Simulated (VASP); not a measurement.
# Al (P6_3/mmc) in VASP: vibrations by perturbation theory with LDA

Aim: the vibrations by perturbation theory of Al with LDA.

Everything below comes from runs of VASP 6.6.1. Logs are shortened: lines on timing, memory, paths and dates and some standing lists are left out, and cuts for length are marked.

### Step 1. The cell of the first run

Symmetry: P6_3/mmc, No. 194, hexagonal system. The conventional cell has a = 2.811 Å, b = 2.811 Å, c = 4.666 Å, α = 90.00°, β = 90.00°, γ = 120.00°. Within 3.7 Å of Al (site symmetry -6m2) lie 12 Al at 2.81 to 2.84 Å.

This isn't the form of Al at room conditions, which is fcc.

### Step 2. Vibrations by perturbation theory, LDA

INCAR reads:

```
PREC     = Accurate       # precision mode
ENCUT    = 500            # plane-wave cutoff, eV
EDIFF    = 1E-8           # SCF threshold, eV
ISMEAR   = -1             # smearing method
SIGMA    = 0.15           # smearing width, eV
LREAL    = F              # projectors in reciprocal space
LASPH    = T              # aspherical terms in the spheres
NELM     = 120            # most SCF steps
ALGO     = Normal         # electronic algorithm
ISIF     = 2              # what is computed and relaxed
LWAVE    = F              # write WAVECAR
LCHARG   = T              # write CHGCAR
GGA      = CA             # functional
IBRION   = 8              # ionic algorithm
NSW      = 1              # ionic steps
GGA_COMPAT= F
```

KPOINTS reads:

```
regular mesh
0
Gamma
  15 15 8
```

POSCAR reads:

```
Al
1.0
    2.8111994415      0.0000000000      0.0000000000
   -1.4055997208      2.4345701314      0.0000000000
    0.0000000000      0.0000000000      4.6659042724
Al
2
Direct
    0.3333333333      0.6666666667      0.2500000000
    0.6666666667      0.3333333333      0.7500000000
```

Potentials or basis: VASP PAW LDA potentials, release 64 (Al).

Run with:

```sh
$ cat potpaw_LDA.64/Al/POTCAR > POTCAR
$ mpirun -np 1 vasp_std > vasp.out
```

OUTCAR:

```text
PREC = Accurate
   ENCUT = 500
   EDIFF = 1E-8
   ISMEAR = -1
   LREAL = F
   LASPH = T
   NELM = 120
   ISIF = 2
   GGA = CA
   IBRION = 8
   NSW = 1

 ion  position               nearest neighbor table
   1  0.333  0.667  0.250-   2 2.84   2 2.84   2 2.84   2 2.84   2 2.84   2 2.84
   2  0.667  0.333  0.750-   1 2.84   1 2.84   1 2.84   1 2.84   1 2.84   1 2.84

  LATTYP: Found a hexagonal cell.
 ALAT       =     2.8111994415
 C/A-ratio  =     1.6597556913

  Lattice vectors:

 A1 = (   2.8111994415,   0.0000000000,   0.0000000000)
 A2 = (  -1.4055997208,   2.4345701314,   0.0000000000)
 A3 = (   0.0000000000,   0.0000000000,   4.6659042724)

Analysis of symmetry for initial positions (statically):
=====================================================================
 Subroutine PRICEL returns:
 Original cell was already a primitive cell.

 Routine SETGRP: Setting up the symmetry group for a
 hexagonal supercell.

 Subroutine GETGRP returns: Found 24 space group operations
 (whereof 12 operations were pure point group operations)
 out of a pool of 24 trial point group operations.

The static configuration has the point symmetry D_3d.
 The point group associated with its full space group is D_6h.

Analysis of symmetry for dynamics (positions and initial velocities):
=====================================================================
 Subroutine PRICEL returns:
 Original cell was already a primitive cell.

 Routine SETGRP: Setting up the symmetry group for a
 hexagonal supercell.

 Subroutine GETGRP returns: Found 24 space group operations
 (whereof 12 operations were pure point group operations)
 out of a pool of 24 trial point group operations.

The dynamic configuration has the point symmetry D_3d.
 The point group associated with its full space group is D_6h.

 Subroutine INISYM returns: Found 24 space group operations
 (whereof 12 operations are pure point group operations),
 and found     1 'primitive' translations

----------------------------------------------------------------------------------------

                                     Primitive cell

  volume of cell :      31.9337

  direct lattice vectors                    reciprocal lattice vectors
     2.811199441  0.000000000  0.000000000     0.355720048  0.205375065  0.000000000
    -1.405599721  2.434570131  0.000000000     0.000000000  0.410750131  0.000000000
     0.000000000  0.000000000  4.665904272     0.000000000  0.000000000  0.214320728

  length of vectors
     2.811199441  2.811199441  4.665904272     0.410750131  0.410750131  0.214320728

  position of ions in fractional coordinates (direct lattice)
     0.333333333  0.666666667  0.250000000
     0.666666667  0.333333333  0.750000000

  ion indices of the primitive-cell ions
   primitive index   ion index
                 1           1
                 2           2

----------------------------------------------------------------------------------------

 KPOINTS: regular mesh

Automatic generation of k-mesh.
 Grid dimensions read from file:
 generate k-points for:   15   15    8

 Generating k-lattice:

  Cartesian coordinates                     Fractional coordinates (reciprocal lattice)
     0.023714670  0.013691671  0.000000000     0.066666667  0.000000000  0.000000000
     0.000000000  0.027383342  0.000000000     0.000000000  0.066666667  0.000000000
     0.000000000  0.000000000  0.026790091     0.000000000  0.000000000  0.125000000

[... 81 lines left out ...]
   GGA     = CA    functional components
   LHFCALC =     F    Hartree Fock is set to
   AEXX    =    0.0000 exact exchange contribution
   IVDW    =     0    specifies the selected vdW correction
   LEPSILON=     F    determine dielectric tensor
   LRPA    =     F    only Hartree local field effects (RPA)
 non-spin polarized calculation
  energy-cutoff  :      500.00
  volume of cell :       31.93
 maximum number of plane-waves:       826
 NGX is ok and might be reduce to    24

--------------------------------------- Ionic step        1  -------------------------------------------

 number of electron       6.0000000 magnetization

 Free energy of the ion-electron system (eV)
  ---------------------------------------------------
  ext. energy  EPLUGINS =         0.00000000
  ---------------------------------------------------
  free energy    TOTEN  =        -8.34805766 eV

  energy without entropy =       -8.28914968  energy(sigma->0) =       -8.31860367

 E-fermi :   8.1422     XC(G=0): -10.4668

 val. band max:        8.0828508689   @ k =   0.4000   0.2000   0.0000
 cond. band min:       8.1447399591   @ k =   0.4000   0.0667   0.0000
 fundamental gap:      0.0618890901
 Fermi energy:         8.1422498083

 k-point     1 :       0.0000    0.0000    0.0000
  band No.  band energies     occupation
      1      -3.1943      2.00000
      2       3.3713      2.00000
      3       3.4926      2.00000
      4      19.1262      0.00000
      5      19.1262      0.00000
      6      19.4593      0.00000
      7      19.4593      0.00000
[... 221 lines left out ...]
 k-point    24 :       0.4000    0.2000    0.0000
  band No.  band energies     occupation
      1       3.5229      2.00000
      2       3.6638      2.00000
      3       8.0829      1.19545
      4       9.4178      0.00041
      5       9.7845      0.00004
      6      10.2717      0.00000
      7      11.1886      0.00000

 [... further k-points ...]
[... 5 lines left out ...]
  --------------------------------------------------------------------------------------
  -------------------------------------------------------------------------------------
  Total        0.0147855      0.0147855      0.0163612     -0.0000000      0.0000000      0.0000000
  in kB        0.7418173      0.7418173      0.8208731     -0.0000000      0.0000000      0.0000000
  external PRESSURE =       0.7681692 kB  Pullay stress =       0.0000000 kB

 VOLUME and BASIS-vectors are now :
 -----------------------------------------------------------------------------
  energy-cutoff  :      500.00
  volume of cell :       31.93
      direct lattice vectors                 reciprocal lattice vectors
     2.811199441  0.000000000  0.000000000     0.355720048  0.205375065  0.000000000
    -1.405599721  2.434570131  0.000000000     0.000000000  0.410750131  0.000000000
     0.000000000  0.000000000  4.665904272     0.000000000  0.000000000  0.214320728

 POSITION                                       TOTAL-FORCE (eV/Angst)
 -----------------------------------------------------------------------------------
     -0.00000      1.62305      1.16648         0.000000      0.000000      0.000000
      1.40560      0.81152      3.49943        -0.000000     -0.000000      0.000000
 -----------------------------------------------------------------------------------
    total drift:                                0.000000     -0.000000     -0.000000

  FREE ENERGIE OF THE ION-ELECTRON SYSTEM (eV)
  ---------------------------------------------------
  free  energy   TOTEN  =        -8.3480576615 eV

  energy  without entropy=       -8.2891496788  energy(sigma->0) =       -8.31860367

[... ionic steps 2 to 3 ...]

--------------------------------------- Ionic step        4  -------------------------------------------

------------------------ aborting loop because EDIFF is reached ----------------------------------------

[... ionic steps 5 to 5 ...]

--------------------------------------- Ionic step        6  -------------------------------------------

 Free energy of the ion-electron system (eV)
  ---------------------------------------------------
  ---------------------------------------------------
  free energy    TOTEN  =        -0.01246777 eV

  energy without entropy =       -0.01246777

------------------------ aborting loop because EDIFF is reached ----------------------------------------

 INTERNAL STRAIN TENSOR  FOR ION    1  DIRECTION 3   (eV/Angst):
 -----------------------------------------------------------------------------
    -0.00226  0.00000  0.00000
     0.00000 -0.00226  0.00000
    -0.00000  0.00000  0.00133

 INTERNAL STRAIN TENSOR FOR ION    2 for displacements in x,y,z  (eV/Angst):
          X           Y           Z          XY          YZ          ZX
  --------------------------------------------------------------------------------
  x    -0.00000     0.00000     0.00000     0.18414     0.00000     0.00000
  y     0.18414    -0.18414     0.00000     0.00000     0.00000     0.00000
  z     0.00000    -0.00000     0.00000     0.00000     0.00000     0.00000

 SECOND DERIVATIVES (NOT SYMMETRIZED)
 ------------------------------------
               1X          1Y          1Z          2X          2Y          2Z
  1X    -1.013097    0.000000    0.000000    1.013097   -0.000000    0.000000
  1Y     0.000000   -1.013097    0.000000   -0.000000    1.013097    0.000000
  1Z     0.000000    0.000000   -4.680234    0.000000    0.000000    4.680234
  2X     1.013097   -0.000000    0.000000   -1.013097    0.000000    0.000000
  2Y    -0.000000    1.013097    0.000000    0.000000   -1.013097    0.000000
  2Z     0.000000    0.000000    4.680234    0.000000    0.000000   -4.680234

 Eigenvectors and eigenvalues of the dynamical matrix
 ----------------------------------------------------

   1 f  =    9.208110 THz    57.856260 2PiTHz  307.149483 cm-1    38.081665 meV
             X         Y         Z           dx          dy          dz
     -0.000000  1.623047  1.166476     0.000000    0.000000    0.707107
      1.405600  0.811523  3.499428     0.000000   -0.000000   -0.707107
[... 16 lines left out ...]
   5 f  =    0.000000 THz     0.000000 2PiTHz    0.000001 cm-1     0.000000 meV
             X         Y         Z           dx          dy          dz
     -0.000000  1.623047  1.166476     0.698186   -0.099457    0.051433
      1.405600  0.811523  3.499428     0.698186   -0.099457    0.051433

   6 f/i=    0.000000 THz     0.000000 2PiTHz    0.000002 cm-1     0.000000 meV
             X         Y         Z           dx          dy          dz
     -0.000000  1.623047  1.166476     0.019899   -0.209424   -0.675089
      1.405600  0.811523  3.499428     0.019899   -0.209424   -0.675089

--------------------------------------------------------------------------------------------------------

 ELASTIC MODULI CONTR FROM IONIC RELAXATION (kBar)
 Direction    XX          YY          ZZ          XY          YZ          ZX
 --------------------------------------------------------------------------------
 XX          -1.6792      1.6792      0.0000      0.0000      0.0000     -0.0000
 YY           1.6792     -1.6792      0.0000      0.0000      0.0000      0.0000
 ZZ           0.0000      0.0000     -0.0000     -0.0000      0.0000     -0.0000
 XY           0.0000      0.0000     -0.0000     -1.6792      0.0000      0.0000
 YZ           0.0000      0.0000      0.0000      0.0000      0.0000      0.0000
 ZX          -0.0000      0.0000     -0.0000      0.0000      0.0000     -0.0000
 --------------------------------------------------------------------------------
```

Run time: 1.8 min. Hardware: 1 thread of Intel Xeon 8481C, shared host; peak memory 0.34 GiB.

What came out:

* Highest phonon frequency at Γ: 307 cm⁻¹

Phonon frequencies in cm⁻¹ (negative: imaginary):
| q point | frequencies |
| --- | --- |
| (0.000, 0.000, 0.000) | 0 0 0 143 143 307 |
